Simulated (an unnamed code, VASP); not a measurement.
# One calculation of Mo, two programs

Contents of INCAR:

```
PREC     = Accurate       # precision mode
ENCUT    = 520            # plane-wave cutoff, eV
EDIFF    = 1E-6           # SCF threshold, eV
ISMEAR   = -1             # smearing method
SIGMA    = 0.05           # smearing width, eV
LREAL    = F              # projectors in reciprocal space
LASPH    = T              # aspherical terms in the spheres
NELM     = 60             # most SCF steps
ALGO     = Normal         # electronic algorithm
ISIF     = 2              # what is computed and relaxed
LWAVE    = F              # write WAVECAR
LCHARG   = F              # write CHGCAR
GGA      = PE             # functional
NBANDS   = 21             # bands
```

The input KPOINTS:

```
Automatic mesh
0
Gamma
  18 18 18
```

POSCAR

```
Mo
1.0
   -2.3244626688      2.3244626688      1.2188270478
    2.3244626688     -2.3244626688      1.2188270478
    2.3244626688      2.3244626688     -1.2188270478
Mo
2
Direct
   -0.3750000000     -0.1250000000     -0.2500000000
    0.3750000000      0.1250000000      0.2500000000
```

Input for the unnamed code:

```yaml
crystal:
  lattice:
    - [-2.3244626688, 2.3244626688, 1.2188270478]
    - [2.3244626688, -2.3244626688, 1.2188270478]
    - [2.3244626688, 2.3244626688, -1.2188270478]
  atoms:
    - { symbol: Mo, position: [-0.375, -0.125, -0.25] }
    - { symbol: Mo, position: [0.375, 0.125, 0.25] }
kpoints:
  mp_grid: { grid: [18, 18, 18] }
scf:
  occupations: { method: fermi_dirac, width: 0.05 }
hamiltonian:
  xc: pbe
  pseudopotentials: { kind: all_electron, lapw: { basis_error: 0.001 } }
output:
  forces: true
  stress: true
  eigenvalues: true
  populations: true
```

Change from the starting cell: volume scaled by 0.78, LAPW.

Alike in both runs: task single point; functional PBE; k mesh 18 × 18 × 18; occupations fermi-dirac, width 0.05 eV; no spin polarisation.

```csv
,VASP,unnamed code
version,VASP 6.6.1,unnamed code
potentials or method,"VASP PAW PBE potentials, release 64 (Mo_sv), cutoff 520 eV","all-electron LAPW, scalar-relativistic"
```

|  | VASP | unnamed code | unnamed code less VASP |
| --- | --- | --- | --- |
| pressure (GPa) | 86.2 | 84.4 | -1.79 |

Both programs put the cell under a high pressure, so it lies far from rest at this level. The unnamed code ran all-electron here, and VASP with PAW potentials.

Noted on VASP's run: the cell as given lies far from equilibrium.

Time and hardware:

|  | unnamed code | VASP |
| --- | --- | --- |
| wall time | 160 s | not given |
| run on | 1 thread | 1 core |
| processor | Arm Neoverse V1 | Intel Xeon 8259CL |
| launch command | `dft run input.yaml --threads 1 --pin off --max-ram 2048MiB --backend cpu --events-out ev --progress --plain --runs-dir out` | `mpirun -np 1 vasp_std > vasp.out` |

Each run was timed once on a host shared with other jobs, which can slow it. A time includes anything else that the run computed. The unnamed code was a development build.
